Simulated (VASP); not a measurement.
# CsPbCl3 (P1) in VASP: single point with r2SCAN

Aim: the single point of CsPbCl3 with r2SCAN.

Everything below comes from runs of VASP 6.6.1. Logs are shortened: lines on timing, memory, paths and dates and some standing lists are left out, and cuts for length are marked.

## (1) The cell of the first run

The typed cell holds 5 atoms: a = 5.561 Å, b = 5.555 Å, c = 5.633 Å, α = 91.60°, β = 89.41°, γ = 89.45°.

## (2) Single point, r2SCAN

POSCAR reads:

```
CsPbCl3
1.0
    5.5609390000      0.0266750000      0.0287860000
    0.0266750000      5.5540430000     -0.0779430000
    0.0287860000     -0.0779430000      5.6324950000
Cs Pb Cl
1 1 3
Direct
    0.0171420000      0.9854180000      0.0047820000
    0.4874670000      0.4848160000      0.5058600000
    0.5002850000      0.5094320000      0.9819690000
    0.9894700000      0.5242610000      0.5115180000
    0.4798770000      0.9949810000      0.5115520000
```

INCAR.step1 reads:

```
ALGO = Normal
EDIFF = 1E-4
ENCUT = 520
GGA = PE
ISMEAR = -1
LASPH = True
LCHARG = False
LREAL = False
LWAVE = True
NBANDS = 30
NELM = 80
PREC = Accurate
SIGMA = 0.1
```

INCAR.step2 reads:

```
ALGO = Normal
EDIFF = 1E-6
ENCUT = 520
ISIF = 2
ISMEAR = -1
ISTART = 1
LASPH = True
LCHARG = False
LMIXTAU = True
LREAL = False
LWAVE = False
METAGGA = R2SCAN
NBANDS = 30
NELM = 80
PREC = Accurate
SIGMA = 0.1
```

KPOINTS reads:

```
Automatic mesh
0
Gamma
  3 3 3
  0.5 0 0
```

Potentials or basis: VASP PAW PBE potentials, release 64 (Cs_sv, Pb_d, Cl).

Launch:

```sh
> cat potpaw_PBE.64/Cs_sv/POTCAR potpaw_PBE.64/Pb_d/POTCAR potpaw_PBE.64/Cl/POTCAR > POTCAR
> cp INCAR.step1 INCAR
> mpirun -np 1 vasp_std > vasp.out
> cp INCAR.step2 INCAR
> mpirun -np 1 vasp_std > vasp.out
```

OUTCAR:

```text
EDIFF = 1E-6
   ENCUT = 520
   ISIF = 2
   ISMEAR = -1
   ISTART = 1
   LASPH = True
   LREAL = False
   METAGGA = R2SCAN
   NELM = 80
   PREC = Accurate

 ion  position               nearest neighbor table
   1  0.017  0.985  0.005-
   2  0.487  0.485  0.506-   3 2.68   5 2.72   4 2.78   4 2.80   5 2.83   3 2.96
   3  0.500  0.509  0.982-   2 2.68   2 2.96
   4  0.989  0.524  0.512-   2 2.78   2 2.80
   5  0.480  0.995  0.512-   2 2.72   2 2.83

  LATTYP: Found a triclinic cell.
 ALAT       =     9.6435545772
 B/A-ratio  =     0.5766626234
 C/A-ratio  =     0.5759965258
 COS(alpha) =     0.0095257301
 COS(beta)  =     0.5652268317
 COS(gamma) =     0.5881188998

  Lattice vectors:

 A1 = (   5.6164000000,   5.5027750000,   5.5833380000)
 A2 = (   5.5609390000,   0.0266750000,   0.0287860000)
 A3 = (   0.0266750000,   5.5540430000,  -0.0779430000)

Analysis of symmetry for initial positions (statically):
=====================================================================
 Subroutine PRICEL returns:
 Original cell was already a primitive cell.

 Routine SETGRP: Setting up the symmetry group for a
 triclinic supercell.

 Subroutine GETGRP returns: Found  1 space group operations
 (whereof  1 operations were pure point group operations)
 out of a pool of  2 trial point group operations.

The static configuration has the point symmetry C_1 .

Analysis of symmetry for dynamics (positions and initial velocities):
=====================================================================
 Subroutine PRICEL returns:
 Original cell was already a primitive cell.

 Routine SETGRP: Setting up the symmetry group for a
 triclinic supercell.

 Subroutine GETGRP returns: Found  1 space group operations
 (whereof  1 operations were pure point group operations)
 out of a pool of  2 trial point group operations.

The dynamic configuration has the point symmetry C_1 .

 Subroutine INISYM returns: Found  1 space group operations
 (whereof  1 operations are pure point group operations),
 and found     1 'primitive' translations

----------------------------------------------------------------------------------------

                                     Primitive cell

  volume of cell :     173.9210

  direct lattice vectors                    reciprocal lattice vectors
     5.560939000  0.026675000  0.028786000     0.179834771 -0.000876780 -0.000931215
     0.026675000  5.554043000 -0.077943000    -0.000876780  0.180088267  0.002496559
     0.028786000 -0.077943000  5.632495000    -0.000931215  0.002496559  0.177580521

  length of vectors
     5.561077481  5.554653933  5.633107816     0.179839320  0.180107705  0.177600510

  position of ions in fractional coordinates (direct lattice)
     0.017142000  0.985418000  0.004782000
     0.487467000  0.484816000  0.505860000
     0.500285000  0.509432000  0.981969000
     0.989470000  0.524261000  0.511518000
     0.479877000  0.994981000  0.511552000

  ion indices of the primitive-cell ions
   primitive index   ion index
                 1           1
                 2           2
                 3           3
                 4           4
                 5           5

----------------------------------------------------------------------------------------

 KPOINTS: Automatic mesh

Automatic generation of k-mesh.
 Grid dimensions read from file:
 generate k-points for:    3    3    3

 Generating k-lattice:

  Cartesian coordinates                     Fractional coordinates (reciprocal lattice)
     0.059944924 -0.000292260 -0.000310405     0.333333333  0.000000000  0.000000000
    -0.000292260  0.060029422  0.000832186     0.000000000  0.333333333  0.000000000
    -0.000310405  0.000832186  0.059193507     0.000000000 -0.000000000  0.333333333

  Length of vectors
     0.059946440  0.060035902  0.059200170

  Shift w.r.t. Gamma in fractional coordinates (k-lattice)
     0.500000000  0.000000000  0.000000000

 Subroutine IBZKPT returns following result:
 ===========================================

 Found     14 irreducible k-points:

 Following reciprocal coordinates:
            Coordinates               Weight
  0.166667 -0.000000  0.000000      2.000000
  0.500000 -0.000000  0.000000      1.000000
  0.166667  0.333333  0.000000      2.000000
  0.500000  0.333333 -0.000000      2.000000
 -0.166667  0.333333  0.000000      2.000000
  0.166667  0.000000  0.333333      2.000000
  0.500000 -0.000000  0.333333      2.000000
 -0.166667  0.000000  0.333333      2.000000
  0.166667  0.333333  0.333333      2.000000
  0.500000  0.333333  0.333333      2.000000
 -0.166667  0.333333  0.333333      2.000000
  0.166667 -0.333333  0.333333      2.000000
  0.500000 -0.333333  0.333333      2.000000
 -0.166667 -0.333333  0.333333      2.000000
   k-points           NKPTS =     14   k-points in BZ     NKDIM =     14   number of bands    NBANDS=     30
   number of dos      NEDOS =    301   number of ions     NIONS =      5
   total plane-waves  NPLWV =  74088
   dimension x,y,z NGX =    42 NGY =   42 NGZ =   42
   dimension x,y,z NGXF=    84 NGYF=   84 NGZF=   84
   ions per type =               1   1   3
   NGX,Y,Z   is equivalent  to a cutoff of  12.56, 12.57, 12.40 a.u.
   NGXF,Y,Z  is equivalent  to a cutoff of  25.11, 25.14, 24.79 a.u.
 SYSTEM =  unknown system
   PREC   = accura    normal or accurate (medium, high low for compatibility)
   ISTART =      1    job   : 0-new  1-cont  2-samecut
   ICHARG =      0    charge: 1-file 2-atom 10-const
   ISPIN  =      1    spin polarized calculation?
   LNONCOLLINEAR =      F non collinear calculations
   LSORBIT =      F    spin-orbit coupling
   LASPH  =      T    aspherical Exc in radial PAW
   ENCUT  =  520.0 eV  38.22 Ry    6.18 a.u.  10.34 10.33 10.47*2*pi/ulx,y,z
   NELM   =     80;   NELMIN=  2; NELMDL=  0     # of ELM steps
   EDIFF  = 0.1E-05   stopping-criterion for ELM
   LREAL  =      F    real-space projection
   EDIFFG = 0.1E-04   stopping-criterion for IOM
   NSW    =      0    number of steps for IOM
   IBRION =     -1    ionic relax: 0-MD 1-quasi-New 2-CG
   NFREE  =      0    steps in history (QN), initial steepest desc. (CG)
   ISIF   =      2    stress and relaxation
   ISYM   =      2    0-nonsym 1-usesym 2-fastsym
   POTIM  = 0.5000    time-step for ionic-motion
   TEBEG  =    0.0;   TEEND  =   0.0 temperature during run
   PSTRESS=    0.0 pullay stress
   NELECT =      44.0000    total number of electrons
   NUPDOWN=      -1.0000    fix difference up-down
   EMIN   =  10.00;   EMAX   =-10.00  energy-range for DOS
   EFERMI =   0.00;   METHOD = LEGACY
   ISMEAR =    -1;   SIGMA  =   0.10  broadening in eV -4-tet -1-fermi 0-gaus
   EFERMI_NEDOS =   21; number of points for ismear=-14 and -15
   IALGO  =     38    algorithm
   IMIX   =      4    mixing-type and parameters
     AMIX     =   0.40;   BMIX     =  1.00
     AMIX_MAG =   1.60;   BMIX_MAG =  1.00
  volume/ion in A,a.u.               =      34.78       234.74
  Fermi-wavevector in a.u.,A,eV,Ry     =   1.035401  1.956623 14.586183  1.072054
  Thomas-Fermi vector in A             =   2.169742
   LORBIT       =      0    0 simple, 1 ext, 2 COOP (PROOUT), +10 PAW based schemes
   METAGGA = R2SCAN    functional components
   LHFCALC =     F    Hartree Fock is set to
   AEXX    =    0.0000 exact exchange contribution
   IVDW    =     0    specifies the selected vdW correction
   LEPSILON=     F    determine dielectric tensor
   LRPA    =     F    only Hartree local field effects (RPA)
 non-spin polarized calculation
  energy-cutoff  :      520.00
  volume of cell :      173.92
 maximum number of plane-waves:      4695
 NGX is ok and might be reduce to    42

 number of electron      43.9999995 magnetization

 Free energy of the ion-electron system (eV)
  ---------------------------------------------------
  ext. energy  EPLUGINS =         0.00000000
  ---------------------------------------------------
  free energy    TOTEN  =      -108.13447868 eV

  energy without entropy =     -108.13447865  energy(sigma->0) =     -108.13447867

 E-fermi :   2.6268     XC(G=0):  -8.3069

 val. band max:        0.8989619328   @ k =   0.5000  -0.3333   0.3333
 cond. band min:       4.3551136721   @ k =   0.5000  -0.3333   0.3333
 fundamental gap:      3.4561517394
 Fermi energy:         2.6268143171

 k-point     1 :       0.1667   -0.0000    0.0000
  band No.  band energies     occupation
      1     -20.3226      2.00000
      2     -15.7411      2.00000
      3     -15.7010      2.00000
      4     -15.4231      2.00000
      5     -15.4171      2.00000
      6     -15.4084      2.00000
[... 22 lines left out ...]
     29       7.9802      0.00000
     30       8.4258      0.00000

 k-point     2 :       0.5000   -0.0000    0.0000
  band No.  band energies     occupation
      1     -20.3205      2.00000
      2     -15.7399      2.00000
      3     -15.6069      2.00000
      4     -15.4263      2.00000
      5     -15.4192      2.00000
      6     -15.4085      2.00000
[... 22 lines left out ...]
     29       7.8738      0.00000
     30       8.8602      0.00000

 k-point     3 :       0.1667    0.3333    0.0000
  band No.  band energies     occupation
      1     -20.3206      2.00000
      2     -15.7075      2.00000
      3     -15.6221      2.00000
      4     -15.4237      2.00000
      5     -15.4177      2.00000
      6     -15.4099      2.00000
[... 22 lines left out ...]
     29       7.8100      0.00000
     30       8.5015      0.00000

 k-point     4 :       0.5000    0.3333   -0.0000
  band No.  band energies     occupation
      1     -20.3188      2.00000
      2     -15.6788      2.00000
      3     -15.5402      2.00000
      4     -15.4273      2.00000
      5     -15.4196      2.00000
      6     -15.4099      2.00000
[... 22 lines left out ...]
     29       8.3031      0.00000
     30       8.4396      0.00000

 k-point     5 :      -0.1667    0.3333    0.0000
  band No.  band energies     occupation
      1     -20.3206      2.00000
      2     -15.7075      2.00000
      3     -15.6220      2.00000
      4     -15.4240      2.00000
      5     -15.4178      2.00000
      6     -15.4098      2.00000
[... 22 lines left out ...]
     29       7.8968      0.00000
     30       8.6038      0.00000
[... 196 lines left out ...]
     29       8.4540      0.00000
     30       8.5477      0.00000

 k-point    12 :       0.1667   -0.3333    0.3333
  band No.  band energies     occupation
      1     -20.3191      2.00000
      2     -15.6510      2.00000
      3     -15.5806      2.00000
      4     -15.4245      2.00000
      5     -15.4184      2.00000
      6     -15.4113      2.00000
[... 22 lines left out ...]
     29       8.3729      0.00000
     30       8.4733      0.00000

 k-point    13 :       0.5000   -0.3333    0.3333
  band No.  band energies     occupation
      1     -20.3175      2.00000
      2     -15.5807      2.00000
      3     -15.5319      2.00000
      4     -15.4277      2.00000
      5     -15.4206      2.00000
      6     -15.4112      2.00000
[... 22 lines left out ...]
     29       8.0734      0.00000
     30       8.3442      0.00000

 k-point    14 :      -0.1667   -0.3333    0.3333
  band No.  band energies     occupation
      1     -20.3191      2.00000
      2     -15.6512      2.00000
      3     -15.5806      2.00000
      4     -15.4242      2.00000
      5     -15.4185      2.00000
      6     -15.4112      2.00000
[... 22 lines left out ...]
     29       8.2973      0.00000
     30       8.4645      0.00000

------------------------ aborting loop because EDIFF is reached ----------------------------------------

  FORCE on cell =-STRESS in cart. coord.  units (eV):
  Direction    XX          YY          ZZ          XY          YZ          ZX
  --------------------------------------------------------------------------------------
  -------------------------------------------------------------------------------------
  Total        1.9179356      1.6818544      1.0469625     -0.0480901      0.1347608     -0.0886650
  in kB       17.6682102     15.4934069      9.6447214     -0.4430103      1.2414299     -0.8167906
  external PRESSURE =      14.2687795 kB  Pullay stress =       0.0000000 kB

 VOLUME and BASIS-vectors are now :
 -----------------------------------------------------------------------------
  energy-cutoff  :      520.00
  volume of cell :      173.92
      direct lattice vectors                 reciprocal lattice vectors
     5.560939000  0.026675000  0.028786000     0.179834771 -0.000876780 -0.000931215
     0.026675000  5.554043000 -0.077943000    -0.000876780  0.180088267  0.002496559
     0.028786000 -0.077943000  5.632495000    -0.000931215  0.002496559  0.177580521

 POSITION                                       TOTAL-FORCE (eV/Angst)
 -----------------------------------------------------------------------------------
      0.12175      5.47314     -0.04938        -0.055144      0.002330      0.004588
      2.73827      2.66626      2.82550         0.080881      0.213962     -0.354582
      2.82391      2.76621      5.50563        -0.025785     -0.041824      0.389499
      5.53109      2.89829      2.86874        -0.002780     -0.000438     -0.012916
      2.70983      5.49910      2.81758         0.002827     -0.174030     -0.026589
 -----------------------------------------------------------------------------------
    total drift:                               -0.001189      0.002444      0.001246

  FREE ENERGIE OF THE ION-ELECTRON SYSTEM (eV)
  ---------------------------------------------------
  free  energy   TOTEN  =      -108.1344786847 eV

  energy  without entropy=     -108.1344786520  energy(sigma->0) =     -108.13447867
```

It took 4 min on 1 thread of Intel Xeon 8481C, shared host; peak memory 0.31 GiB.

What came out:

| Property | Result |
| --- | --- |
| Free energy | -108.1345 eV |
| Pressure | 1.4 GPa |
| Largest force | 0.422 eV/Å |
| Band gap on the k mesh | 3.46 eV |

Forces in eV/Å, atoms in the order of the input:
```
Cs  -0.055  0.002  0.005
Pb   0.081  0.214 -0.355
Cl  -0.026 -0.042  0.389
Cl  -0.003  0.000 -0.013
Cl   0.003 -0.174 -0.027
```

Levels at points of the mesh, in eV from the valence-band top:
```tsv
k point	band 19	band 20	band 21	band 22	band 23	band 24	band 25	band 26
(0.50, 0.00, 0.00)	-2.16	-2.09	-2.05	-0.91	4.32	5.92	6.35	6.38
```

Caveat: the PAW data sets were made with another functional, which shifts forces and pressure a little; spin-orbit coupling is left out, which moves the levels of the heavy elements; a shifted mesh leaves out Γ, where band edges can lie. A k mesh can miss the band edges.
